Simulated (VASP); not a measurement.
# CaSe (R3m) in VASP: further runs

Runs on CaSe. Level: LDA. Tasks: single point.

Program: VASP 6.6.1. These are calculated values, not measurements. Logs are shortened: lines on timing, memory, paths and dates and some standing lists are left out, and cuts for length are marked.

### Step 1. The cell of the first run

It takes space group R3m (No. 160, trigonal). Conventional cell: a = 4.667 Å, b = 4.667 Å, c = 11.432 Å, α = 90.00°, β = 90.00°, γ = 120.00°. Within 3.6 Å of Ca (site symmetry 3m) lie 4 Se at 2.73 to 2.90 Å. Se (site symmetry 3m) has 4 Ca at 2.73 to 2.90 Å within 3.6 Å.

### Step 2. Single point, LDA

The input, INCAR:

```
SYSTEM = CaSe
ALGO     = Normal         ! electronic algorithm
EDIFF    = 1E-7           ! SCF threshold, eV
ENCUT    = 520            ! plane-wave cutoff, eV
ISIF     = 2              ! what is computed and relaxed
ISMEAR   = 0              ! smearing method
LASPH    = .TRUE.         ! aspherical terms in the spheres
LCHARG   = .TRUE.         ! write CHGCAR
LELF     = .TRUE.         ! ELF
LREAL    = .FALSE.        ! projectors in reciprocal space
LVHAR    = .TRUE.       
LWAVE    = .FALSE.        ! write WAVECAR
NBANDS   = 15             ! bands
NELM     = 80             ! most SCF steps
PREC     = Accurate       ! precision mode
SIGMA    = 0.05           ! smearing width, eV
```

The input, KPOINTS:

```
k-points
0
G
  6 6 6
  0 0 0
```

The input, POSCAR:

```
CaSe
1.0
    0.0000000000      3.3000000000      3.3000000000
    3.3000000000      0.0000000000      3.3000000000
    3.3000000000      3.3000000000      0.0000000000
Ca Se
1 1
Direct
    0.0000000000      0.0000000000      0.0000000000
    0.7171960074      0.7609346642      0.7609346642
```

Potentials or basis: VASP PAW LDA potentials, release 64 (Ca_sv, Se).

Started as:

```bash
cat potpaw_LDA.64/Ca_sv/POTCAR potpaw_LDA.64/Se/POTCAR > POTCAR
mpirun -np 1 vasp_std > vasp.out
```

OUTCAR:

```text
SYSTEM = CaSe
   EDIFF = 1E-7
   ENCUT = 520
   ISIF = 2
   ISMEAR = 0
   LASPH = .TRUE.
   LREAL = .FALSE.
   NELM = 80
   PREC = Accurate

 ion  position               nearest neighbor table
   1  0.000  0.000  0.000-   2 2.73   2 2.90   2 2.90   2 2.90
   2  0.717  0.761  0.761-   1 2.73   1 2.90   1 2.90   1 2.90

  LATTYP: Found a face centered cubic cell.
 ALAT       =     6.6000000000

  Lattice vectors:

 A1 = (   0.0000000000,   3.3000000000,   3.3000000000)
 A2 = (   3.3000000000,   0.0000000000,   3.3000000000)
 A3 = (   3.3000000000,   3.3000000000,   0.0000000000)

Analysis of symmetry for initial positions (statically):
=====================================================================
 Subroutine PRICEL returns:
 Original cell was already a primitive cell.

 Routine SETGRP: Setting up the symmetry group for a
 face centered cubic supercell.

 Subroutine GETGRP returns: Found  6 space group operations
 (whereof  6 operations were pure point group operations)
 out of a pool of 48 trial point group operations.

The static configuration has the point symmetry C_3v.

Analysis of symmetry for dynamics (positions and initial velocities):
=====================================================================
 Subroutine PRICEL returns:
 Original cell was already a primitive cell.

 Routine SETGRP: Setting up the symmetry group for a
 face centered cubic supercell.

 Subroutine GETGRP returns: Found  6 space group operations
 (whereof  6 operations were pure point group operations)
 out of a pool of 48 trial point group operations.

The dynamic configuration has the point symmetry C_3v.

 Subroutine INISYM returns: Found  6 space group operations
 (whereof  6 operations are pure point group operations),
 and found     1 'primitive' translations

----------------------------------------------------------------------------------------

                                     Primitive cell

  volume of cell :      71.8740

  direct lattice vectors                    reciprocal lattice vectors
     0.000000000  3.300000000  3.300000000    -0.151515152  0.151515152  0.151515152
     3.300000000  0.000000000  3.300000000     0.151515152 -0.151515152  0.151515152
     3.300000000  3.300000000  0.000000000     0.151515152  0.151515152 -0.151515152

  length of vectors
     4.666904756  4.666904756  4.666904756     0.262431941  0.262431941  0.262431941

  position of ions in fractional coordinates (direct lattice)
     0.000000000  0.000000000  0.000000000
     0.717196007  0.760934664  0.760934664

[... 87 lines left out ...]
   NELECT =      16.0000    total number of electrons
   NUPDOWN=      -1.0000    fix difference up-down
   EMIN   =  10.00;   EMAX   =-10.00  energy-range for DOS
   EFERMI =   0.00;   METHOD = LEGACY
   ISMEAR =     0;   SIGMA  =   0.05  broadening in eV -4-tet -1-fermi 0-gaus
   EFERMI_NEDOS =   21; number of points for ismear=-14 and -15
   IALGO  =     38    algorithm
   IMIX   =      4    mixing-type and parameters
     AMIX     =   0.40;   BMIX     =  1.00
     AMIX_MAG =   1.60;   BMIX_MAG =  1.00
  volume/ion in A,a.u.               =      35.94       242.51
  Fermi-wavevector in a.u.,A,eV,Ry     =   0.992181  1.874950 13.393889  0.984423
  Thomas-Fermi vector in A             =   2.123975
   LORBIT       =      0    0 simple, 1 ext, 2 COOP (PROOUT), +10 PAW based schemes
   GGA     = CA    functional components
   LHFCALC =     F    Hartree Fock is set to
   AEXX    =    0.0000 exact exchange contribution
   IVDW    =     0    specifies the selected vdW correction
   LEPSILON=     F    determine dielectric tensor
   LRPA    =     F    only Hartree local field effects (RPA)
 non-spin polarized calculation
 Gauss-broadening in eV      SIGMA  =   0.05
  energy-cutoff  :      520.00
  volume of cell :       71.87
 maximum number of plane-waves:      1964
   NGX = 17   NGY = 17   NGZ = 17

 number of electron      16.0000002 magnetization

 Free energy of the ion-electron system (eV)
  ---------------------------------------------------
  ext. energy  EPLUGINS =         0.00000000
  ---------------------------------------------------
  free energy    TOTEN  =        -9.78265258 eV

  energy without entropy =       -9.78265258  energy(sigma->0) =       -9.78265258

 E-fermi :  -0.1114     XC(G=0):  -7.9482

 val. band max:       -0.4596724935   @ k =   0.5000   0.0000   0.0000
 cond. band min:       2.3444580301   @ k =   0.0000   0.0000   0.0000
 fundamental gap:      2.8041305236
 Fermi energy:        -0.1114171830

 k-point     1 :       0.0000    0.0000    0.0000
  band No.  band energies     occupation
      1     -39.1913      2.00000
      2     -20.5018      2.00000
      3     -20.5018      2.00000
      4     -20.4979      2.00000
      5     -10.8839      2.00000
      6      -0.7198      2.00000
      7      -0.5896      2.00000
      8      -0.5896      2.00000
      9       2.3445      0.00000
     10       4.6575      0.00000
     11       4.6575      0.00000
     12       6.5185      0.00000
     13       6.5185      0.00000
     14       6.9147      0.00000
[... 401 lines left out ...]
      2     -20.5410      2.00000
      3     -20.5197      2.00000
      4     -20.5106      2.00000
      5     -10.5650      2.00000
      6      -1.3337      2.00000
      7      -1.2265      2.00000
      8      -0.5131      2.00000
      9       3.2603      0.00000
     10       4.4195      0.00000
     11       4.6595      0.00000
     12       5.8083      0.00000
     13       5.9151      0.00000
     14       7.0075      0.00000
     15       7.8901      0.00000

 [... further k-points ...]

------------------------ aborting loop because EDIFF is reached ----------------------------------------

  FORCE on cell =-STRESS in cart. coord.  units (eV):
  Direction    XX          YY          ZZ          XY          YZ          ZX
  --------------------------------------------------------------------------------------
  -------------------------------------------------------------------------------------
  Total       -1.0606023     -1.0606023     -1.0606023     -0.3703539      0.3703539     -0.3703539
  in kB      -23.6423865    -23.6423865    -23.6423865     -8.2557331      8.2557331     -8.2557331
  external PRESSURE =     -23.6423865 kB  Pullay stress =       0.0000000 kB

 VOLUME and BASIS-vectors are now :
 -----------------------------------------------------------------------------
  energy-cutoff  :      520.00
  volume of cell :       71.87
      direct lattice vectors                 reciprocal lattice vectors
     0.000000000  3.300000000  3.300000000    -0.151515152  0.151515152  0.151515152
     3.300000000  0.000000000  3.300000000     0.151515152 -0.151515152  0.151515152
     3.300000000  3.300000000  0.000000000     0.151515152  0.151515152 -0.151515152

 POSITION                                       TOTAL-FORCE (eV/Angst)
 -----------------------------------------------------------------------------------
      0.00000      0.00000      0.00000         0.311697     -0.311697     -0.311697
      5.02217      4.87783      4.87783        -0.311697      0.311697      0.311697
 -----------------------------------------------------------------------------------
    total drift:                               -0.000003      0.000003      0.000003

  FREE ENERGIE OF THE ION-ELECTRON SYSTEM (eV)
  ---------------------------------------------------
  free  energy   TOTEN  =        -9.7826525794 eV

  energy  without entropy=       -9.7826525794  energy(sigma->0) =       -9.78265258
```

OSZICAR:

```text
N       E                     dE             d eps       ncg     rms          rms(c)
DAV:   1     0.105140520779E+03    0.10514E+03   -0.71068E+03   960   0.931E+02
DAV:   2    -0.448605275987E+01   -0.10963E+03   -0.10419E+03  1163   0.225E+02
DAV:   3    -0.992238534392E+01   -0.54363E+01   -0.53807E+01  1338   0.483E+01
DAV:   4    -0.102993956882E+02   -0.37701E+00   -0.37684E+00  1346   0.102E+01
DAV:   5    -0.103019918600E+02   -0.25962E-02   -0.25961E-02  1345   0.108E+00    0.451E+00
DAV:   6    -0.985649076021E+01    0.44550E+00   -0.56823E-01  1086   0.328E+00    0.253E+00
DAV:   7    -0.978565430513E+01    0.70836E-01   -0.18402E-01  1275   0.231E+00    0.102E+00
DAV:   8    -0.978273684884E+01    0.29175E-02   -0.21774E-02  1170   0.114E+00    0.172E-01
DAV:   9    -0.978245423479E+01    0.28261E-03   -0.21162E-03  1213   0.390E-01    0.905E-02
DAV:  10    -0.978265116248E+01   -0.19693E-03   -0.38120E-04  1100   0.117E-01    0.297E-02
DAV:  11    -0.978265213303E+01   -0.97056E-06   -0.91878E-05  1247   0.569E-02    0.659E-03
DAV:  12    -0.978265227682E+01   -0.14378E-06   -0.46739E-06  1254   0.140E-02    0.347E-03
DAV:  13    -0.978265257448E+01   -0.29766E-06   -0.26966E-07  1211   0.331E-03    0.148E-03
DAV:  14    -0.978265257942E+01   -0.49349E-08   -0.67469E-08  1019   0.143E-03
   1 F= -.97826526E+01 E0= -.97826526E+01  d E =-.227987E-24
```

stdout:

```text
POSCAR found type information on POSCAR CaSe
 POSCAR found :  2 types and       2 ions
 scaLAPACK will be used
 LDA part: xc-table for (Slater(with rela. corr.)+CA(PZ))
 , standard interpolation
 POSCAR, INCAR and KPOINTS ok, starting setup
 FFT: planning ... GRIDC
 FFT: planning ... GRID_SOFT
 FFT: planning ... GRID
 WAVECAR not read
 entering main loop
```

Run time: 30 s. Hardware: 1 thread of Intel Xeon 6975P-C, shared host; peak memory 0.19 GiB.

Results:

```
Free energy            : -9.7827 eV
Pressure               : -2.4 GPa
Largest force          : 0.540 eV/Å
Band gap on the k mesh : 2.80 eV, indirect (least direct gap 2.93 eV)
```

Forces in eV/Å, atoms in the order of the input:
```
Ca   0.312 -0.312 -0.312
Se  -0.312  0.312  0.312
```

Stress tensor (GPa, compression positive):
```
-2.36 -0.83 -0.83
-0.83 -2.36  0.83
-0.83  0.83 -2.36
```

Caveat: the cell differs from its parent crystal (all Se atoms moved +0.125 Å, as atom 2 towards its neighbour atom 1 (Ca) at 2.858 Å).

### Step 3. Single point, LDA

The input, INCAR:

```
SYSTEM = CaSe
ALGO = Normal ; EDIFF = 1E-6
ENCUT = 520 ; ISIF = 2
ISMEAR = 0 ; LASPH = .True.
LCHARG = .False. ; LREAL = .False.
LWAVE = .False. ; NBANDS = 15
NELM = 100 ; PREC = Accurate
SIGMA = 0.05
```

The input, KPOINTS:

```
k-points
0
Gamma
  6 6 6
  0 0 0
```

Changes to POSCAR since step 2:

```diff
@@ -9,2 +9,2 @@
     0.0000000000      0.0000000000      0.0000000000
-    0.7171960074      0.7609346642      0.7609346642
+    0.7828039926      0.7390653358      0.7390653358
```

Potentials or basis: VASP PAW LDA potentials, release 64 (Ca_sv, Se).

Started as:

```bash
cat potpaw_LDA.64/Ca_sv/POTCAR potpaw_LDA.64/Se/POTCAR > POTCAR
mpirun -np 1 vasp_std > vasp.out
```

Wall time 29 s (1 thread of Intel Xeon 6975P-C, shared host); peak memory 0.19 GiB.

The run converged. Its results:

- Free energy: -9.7905 eV
- Pressure: -2.4 GPa
- Largest force: 0.351 eV/Å
- Band gap on the k mesh: 2.85 eV, indirect (least direct gap 2.87 eV)

Forces in eV/Å, atoms in the order of the input:
```
Ca  -0.202  0.202  0.202
Se   0.202 -0.202 -0.202
```

Stress tensor (GPa, compression positive):
```
-2.42  0.60  0.60
 0.60 -2.42 -0.60
 0.60 -0.60 -2.42
```

Levels at points of the mesh, in eV from the valence-band top:
| k point | band 4 | band 5 | band 6 | band 7 | band 8 | band 9 | band 10 | band 11 | band 12 | band 13 |
| --- | --- | --- | --- | --- | --- | --- | --- | --- | --- | --- |
| (0.00, 0.00, 0.00) | -19.99 | -10.38 | -0.18 | -0.18 | -0.02 | 2.85 | 5.16 | 5.16 | 6.85 | 7.31 |
| (0.50, 0.00, 0.00) | -20.00 | -10.15 | -1.24 | -0.15 | -0.15 | 5.09 | 5.30 | 5.30 | 5.47 | 6.35 |
| (0.00, 0.50, 0.00) | -20.00 | -10.12 | -1.29 | -0.02 | -0.01 | 4.74 | 5.12 | 5.40 | 5.51 | 6.07 |
| (0.50, 0.50, 0.00) | -20.01 | -10.05 | -1.30 | -0.11 | -0.04 | 3.32 | 4.75 | 5.85 | 5.86 | 5.93 |

Caveat: the cell differs from its parent crystal (all Se atoms moved -0.125 Å, as atom 2 towards its neighbour atom 1 (Ca) at 2.858 Å). A k mesh can miss the band edges.
